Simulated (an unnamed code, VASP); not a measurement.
**One calculation of CuI, two programs**

INCAR

```
SYSTEM = CuI
PREC = Accurate
ENCUT = 600
EDIFF = 1E-6
ISMEAR = -1
SIGMA = 0.1
LREAL = .False.
LASPH = .True.
NELM = 120
ALGO = Normal
ISIF = 2
LWAVE = .False.
LCHARG = .True.
GGA = PE
LELF = .True.
LVHAR = .True.
NBANDS = 16
GGA_COMPAT = .False.
```

KPOINTS

```
Automatic mesh
0
Gamma
  9 9 9
  0 0 0
```

File POSCAR:

```
CuI
1.0
    3.7479980000      0.0000000000      0.0000000000
    0.0000000000      3.7479980000      0.0000000000
    0.0000000000      0.0000000000      3.7479980000
I Cu
1 1
Direct
    0.0000000000      0.0000000000      0.0000000000
    0.5000000000      0.5000000000      0.5000000000
```

Input for the unnamed code:

```yaml
crystal:
  lattice:
    - [3.747998, 0.0, 0.0]
    - [0.0, 3.747998, 0.0]
    - [0.0, 0.0, 3.747998]
  atoms:
    - { symbol: I, position: [0.0, 0.0, 0.0] }
    - { symbol: Cu, position: [0.5, 0.5, 0.5] }
  symmetry: { tolerance: 0.0003 }
kpoints:
  mp_grid: { grid: [9, 9, 9], shift: [0, 0, 0] }
  band_path:
    path:
      - [0.0, 0.0, 0.0]
      - [0.0, 0.5, 0.0]
      - [0.5, 0.5, 0.0]
      - [0.0, 0.0, 0.0]
      - [0.5, 0.5, 0.5]
      - [0.0, 0.5, 0.0]
      - [0.5, 0.5, 0.5]
      - [0.5, 0.5, 0.0]
    npoints: 8
magnetization:
  spin_polarized: false
scf:
  occupations: { method: fermi_dirac }
  lower_state_search: "off"
  max_iter: 200
hamiltonian:
  pseudopotentials: { kind: paw }
  xc: pbe
basis:
  ecutwfc: 420
  fft_grid_basis: typed
output:
  forces: true
  stress: true
  eigenvalues: true
  bader: true
  populations: true
  elf: true
  write_potential: true
  volumetric_format: npy
  dos:
    e_range: [-12, 8]
    de: 0.05
    projected: { site_lists: { Cu: [Cu], I: [I] } }
checkpoint:
  read: saved_state
```

Alike in both runs: task single point; functional PBE; k mesh 9 × 9 × 9; no spin polarisation.

```csv
,VASP,unnamed code
version,VASP 6.6.1,unnamed code
potentials or method,"VASP PAW PBE potentials, release 64 (I, Cu), cutoff 600 eV",PAW plane waves
occupations,"fermi-dirac, width 0.1 eV",fermi-dirac
valence electrons in the cell,18,36
```

```csv
,VASP,unnamed code,unnamed code less VASP
pressure (GPa),-2.3,-2.4,-0.06
```

VASP's potentials hold 18 valence electrons a cell and the unnamed code's 36, so a difference there can come from the potentials and not from the codes.

Spin-orbit coupling is off throughout.
